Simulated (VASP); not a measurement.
# KCl (Fm-3m) in VASP: elastic constants with PBEsol

Aim: the elastic constants of KCl with PBEsol.

Program: VASP 6.6.1. These are calculated values, not measurements. Logs are shortened: lines on timing, memory, paths and dates and some standing lists are left out, and cuts for length are marked.

## (1) The cell of the first run

Symmetry: Fm-3m, No. 225, cubic system. The conventional cell has a = 6.243 Å, b = 6.243 Å, c = 6.243 Å, α = 90.00°, β = 90.00°, γ = 90.00°. K (site symmetry m-3m) has 6 Cl at 3.12 Å within 4.1 Å. Cl (site symmetry m-3m) has 6 K at 3.12 Å within 4.1 Å.

## (2) Elastic constants, PBEsol

Contents of INCAR:

```
SYSTEM = KCl
PREC = Accurate
ENCUT = 600
EDIFF = 1E-8
ISMEAR = 0
SIGMA = 0.01
LREAL = .False.
LASPH = .True.
NELM = 100
ALGO = Normal
ISIF = 3
LWAVE = .False.
LCHARG = .False.
GGA = PS
IBRION = 6
NFREE = 2
POTIM = 0.015
NSW = 1
```

Contents of KPOINTS:

```
regular mesh
0
Gamma
  8 8 8
  0 0 0
```

Contents of POSCAR:

```
KCl
1.0
    0.0000000000      3.1212780665      3.1212780665
    3.1212780665      0.0000000000      3.1212780665
    3.1212780665      3.1212780665      0.0000000000
K Cl
1 1
Direct
    0.0000000000      0.0000000000      0.0000000000
    0.5000000000      0.5000000000      0.5000000000
```

Potentials or basis: VASP PAW PBE potentials, release 64 (K_sv, Cl).

Run with:

```bash
cat potpaw_PBE.64/K_sv/POTCAR potpaw_PBE.64/Cl/POTCAR > POTCAR
mpirun -np 1 vasp_std > vasp.out
```

OUTCAR:

```text
SYSTEM = KCl
   PREC = Accurate
   ENCUT = 600
   EDIFF = 1E-8
   ISMEAR = 0
   LREAL = .False.
   LASPH = .True.
   NELM = 100
   ISIF = 3
   GGA = PS
   IBRION = 6
   NFREE = 2
   POTIM = 0.015
   NSW = 1

 ion  position               nearest neighbor table
   1  0.000  0.000  0.000-   2 3.12   2 3.12   2 3.12   2 3.12   2 3.12   2 3.12
   2  0.500  0.500  0.500-   1 3.12   1 3.12   1 3.12   1 3.12   1 3.12   1 3.12

  LATTYP: Found a face centered cubic cell.
 ALAT       =     6.2425561330

  Lattice vectors:

 A1 = (   0.0000000000,   3.1212780665,   3.1212780665)
 A2 = (   3.1212780665,   0.0000000000,   3.1212780665)
 A3 = (   3.1212780665,   3.1212780665,   0.0000000000)

Analysis of symmetry for initial positions (statically):
=====================================================================
 Subroutine PRICEL returns:
 Original cell was already a primitive cell.

 Routine SETGRP: Setting up the symmetry group for a
 face centered cubic supercell.

 Subroutine GETGRP returns: Found 48 space group operations
 (whereof 48 operations were pure point group operations)
 out of a pool of 48 trial point group operations.

The static configuration has the point symmetry O_h .

Analysis of symmetry for dynamics (positions and initial velocities):
=====================================================================
 Subroutine PRICEL returns:
 Original cell was already a primitive cell.

 Routine SETGRP: Setting up the symmetry group for a
 face centered cubic supercell.

 Subroutine GETGRP returns: Found 48 space group operations
 (whereof 48 operations were pure point group operations)
 out of a pool of 48 trial point group operations.

The dynamic configuration has the point symmetry O_h .

 Subroutine INISYM returns: Found 48 space group operations
[... 692 lines left out ...]
      1     -28.7811      2.00000
      2     -14.0282      2.00000
      3     -12.3854      2.00000
      4     -12.3605      2.00000
      5     -12.1672      2.00000
      6      -2.7084      2.00000
      7      -2.2393      2.00000
      8      -2.1671      2.00000
      9       5.9489      0.00000
     10       6.4731      0.00000
     11       8.2782      0.00000
     12       8.3657      0.00000

 [... further k-points ...]

------------------------ aborting loop because EDIFF is reached ----------------------------------------

  FORCE on cell =-STRESS in cart. coord.  units (eV):
  Direction    XX          YY          ZZ          XY          YZ          ZX
  --------------------------------------------------------------------------------------
  -------------------------------------------------------------------------------------
  Total        0.0363199      0.0339150      0.0339150      0.0000000      0.0000000     -0.0000000
  in kB        0.9568137      0.8934597      0.8934597      0.0000000      0.0000000     -0.0000000
  external PRESSURE =       0.9145777 kB  Pullay stress =       0.0000000 kB
[... 17 lines left out ...]
  FREE ENERGIE OF THE ION-ELECTRON SYSTEM (eV)
  ---------------------------------------------------
  free  energy   TOTEN  =        -7.0231016280 eV

  energy  without entropy=       -7.0231016280  energy(sigma->0) =       -7.02310163

 INTERNAL STRAIN TENSORS FROM STRAINED CELLS
 ============================================

 INTERNAL STRAIN TENSOR FOR ION    1 for displacements in x,y,z  (eV/Angst):
          X           Y           Z          XY          YZ          ZX
  --------------------------------------------------------------------------------
  x     0.00000    -0.00000    -0.00000     0.00000    -0.00000    -0.00000
  y     0.00000     0.00000     0.00000    -0.00000     0.00000    -0.00000
  z     0.00000     0.00000     0.00000     0.00000     0.00000    -0.00000

 INTERNAL STRAIN TENSORS FROM DISPLACED ATOMS
 ============================================

 INTERNAL STRAIN TENSOR FOR ION    1 for displacements in x,y,z  (eV/Angst):
          X           Y           Z          XY          YZ          ZX
  --------------------------------------------------------------------------------
  x     0.00000     0.00000     0.00000     0.00000     0.00000     0.00000
  y     0.00000     0.00000     0.00000     0.00000     0.00000     0.00000
  z     0.00000     0.00000     0.00000     0.00000     0.00000     0.00000

 INTERNAL STRAIN TENSOR FOR ION    2 for displacements in x,y,z  (eV/Angst):
          X           Y           Z          XY          YZ          ZX
  --------------------------------------------------------------------------------
  x     0.00000     0.00000     0.00000     0.00000     0.00000     0.00000
  y     0.00000     0.00000     0.00000     0.00000     0.00000     0.00000
  z     0.00000     0.00000     0.00000     0.00000     0.00000     0.00000

 Eigenvectors and eigenvalues of the dynamical matrix
 ----------------------------------------------------

   1 f  =    4.203606 THz    26.412038 2PiTHz  140.217217 cm-1    17.384711 meV
             X         Y         Z           dx          dy          dz
      0.000000  0.000000  0.000000    -0.688885   -0.000000   -0.000000
      3.121278  3.121278  3.121278     0.724871   -0.000000    0.000000
[... 21 lines left out ...]
   6 f/i=    0.004173 THz     0.026217 2PiTHz    0.139180 cm-1     0.017256 meV
             X         Y         Z           dx          dy          dz
      0.000000  0.000000  0.000000    -0.178810    0.215229    0.668686
      3.121278  3.121278  3.121278    -0.169933    0.204544    0.635489

--------------------------------------------------------------------------------------------------------

 ELASTIC MODULI CONTR FROM IONIC RELAXATION (kBar)
 Direction    XX          YY          ZZ          XY          YZ          ZX
 --------------------------------------------------------------------------------
 XX           0.0000      0.0000      0.0000      0.0000      0.0000      0.0000
 YY           0.0000      0.0000      0.0000      0.0000      0.0000      0.0000
 ZZ           0.0000      0.0000      0.0000      0.0000      0.0000      0.0000
 XY           0.0000      0.0000      0.0000      0.0000      0.0000      0.0000
 YZ           0.0000      0.0000      0.0000      0.0000      0.0000      0.0000
 ZX           0.0000      0.0000      0.0000      0.0000      0.0000      0.0000
 --------------------------------------------------------------------------------

 TOTAL ELASTIC MODULI (kBar)
 Direction    XX          YY          ZZ          XY          YZ          ZX
 --------------------------------------------------------------------------------
 XX         444.5313     62.0721     62.0721     -0.0000     -0.0000      0.0000
 YY          62.0721    444.5313     62.0721      0.0000     -0.0000      0.0000
 ZZ          62.0721     62.0721    444.5313     -0.0000     -0.0000      0.0000
 XY          -0.0000      0.0000     -0.0000     64.2922      0.0000      0.0000
 YZ          -0.0000     -0.0000     -0.0000      0.0000     64.2922      0.0000
 ZX           0.0000      0.0000      0.0000      0.0000      0.0000     64.2922
 --------------------------------------------------------------------------------
```

OSZICAR:

```text
N       E                     dE             d eps       ncg     rms          rms(c)
DAV:   1     0.119953282267E+03    0.11995E+03   -0.80987E+03   696   0.136E+03
DAV:   2     0.102477902747E+01   -0.11893E+03   -0.11097E+03   876   0.294E+02
DAV:   3    -0.697950723431E+01   -0.80043E+01   -0.79542E+01   904   0.697E+01
DAV:   4    -0.726465078262E+01   -0.28514E+00   -0.28477E+00  1168   0.126E+01
[... 211 lines left out ...]
DAV:   7    -0.702310146240E+01    0.59803E-05   -0.42596E-05  1688   0.389E-02    0.206E-02
DAV:   8    -0.702310184340E+01   -0.38101E-06   -0.42157E-06  1780   0.138E-02    0.213E-02
DAV:   9    -0.702310181276E+01    0.30643E-07   -0.62722E-08  1800   0.216E-03    0.162E-02
DAV:  10    -0.702310163546E+01    0.17730E-06   -0.31555E-07  1772   0.359E-03    0.848E-03
DAV:  11    -0.702310162796E+01    0.74999E-08   -0.63575E-08  1648   0.155E-03
  17 F= -.70231016E+01 E0= -.70231016E+01  d E =-.773701E-16
```

stdout:

```text
POSCAR found type information on POSCAR K Cl
 POSCAR found :  2 types and       2 ions
 scaLAPACK will be used
 -----------------------------------------------------------------------------
|                                                                             |
|                                                                             |
|     You enforced a specific xc type in the INCAR file but a different       |
|     I HOPE YOU KNOW WHAT YOU ARE DOING!                                     |
|                                                                             |
[... 33 lines left out ...]
 Finite differences progress:
 bond charge predicted
 Finite differences progress:
 bond charge predicted
 Finite differences progress:
 bond charge predicted
 Finite differences progress:
 bond charge predicted
 Finite differences progress:
 bond charge predicted
 Finite differences progress:
```

It took 6.1 min on 1 thread of Intel Xeon 6975P-C (Granite Rapids), shared host; peak memory 0.39 GiB.

Results:

```yaml
Elastic_constants_C11_C12_C44: 45, 6, 6 GPa
Voigt_bulk_modulus: 19 GPa
Highest_phonon_frequency_at_Γ_LO-TO_splitting_left_out: 140 cm⁻¹
```

Phonon frequencies in cm⁻¹ (negative: imaginary):
```
              q point        frequencies
(0.000, 0.000, 0.000)  0 0 0 140 140 140
```

Elastic tensor in Voigt notation (GPa, in the Cartesian axes of the cell as first typed):
```
45  6  6  0  0  0
 6 45  6  0  0  0
 6  6 45  0  0  0
 0  0  0  6  0  0
 0  0  0  0  6  0
 0  0  0  0  0  6
```

Clamped-ion elastic tensor (GPa):
```
45  6  6  0  0  0
 6 45  6  0  0  0
 6  6 45  0  0  0
 0  0  0  6  0  0
 0  0  0  0  6  0
 0  0  0  0  0  6
```

On the elastic constants: the cell is under a pressure of 0.09 GPa, the mean of the first three numbers on OUTCAR's first "in kB" line. That line isn't among those quoted here. VASP's IBRION = 6 tables leave the pressure out of the nine constants of the upper-left block (C11, C12, …, C33). This is a convention, and it matters only for a stressed cell: the moduli and the test of stability need the slopes of stress against strain, which include it. So 0.09 GPa was added to those nine, and the others, such as C44, are unchanged. That makes C11 45 GPa in place of 44. The table in the OUTCAR excerpt is as VASP printed it.

Caveat: the PAW data sets were made with another functional, which shifts forces and pressure a little.
